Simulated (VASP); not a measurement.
## As: single point with r2SCAN

The system is As.

```
As
1.0
     2.88818    0.00000    0.00000
    -1.44409    2.50124    0.00000
     0.00000    0.00000    2.72226
As
1
Direct
  0.00000 0.00000 0.00000
```

This isn't the form of As at room conditions, which is rhombohedral.

* Program: VASP 6.6.1
* Task: single point
* Functional: r2SCAN
* Potentials or basis: VASP PAW PBE potentials, release 64 (As)
* Cutoff: 520 eV
* k mesh: 21 × 21 × 20
* Occupations: gaussian, width 0.1 eV
* Spin: no spin polarisation
* Dipole correction: no
* Further INCAR settings: ALGO = Normal; EDIFF = 1e-06; NBANDS = 8

- Pressure: -0.1 GPa
- Band gap on the k mesh: zero (an odd number of electrons rules out a gap without spin polarisation)

Levels at points of the mesh, in eV from the Fermi level:
```
           k point  band 1  band 2  band 3  band 4  band 5
(0.00, 0.00, 0.00)  -15.72    4.11    5.39    5.39    8.78
(0.00, 0.00, 0.50)  -12.53   -7.25    7.63    7.63   15.74
```

Wall time 2.2 min on 1 thread of AMD EPYC 9R45 96-Core Processor (Zen 5), with other jobs on the host, peak memory 0.17 GiB.

Caveat: the PAW data sets were made with another functional, which shifts forces and pressure a little; an odd number of electrons without spin polarisation forces a metal; a magnetic or distorted state may lie lower.
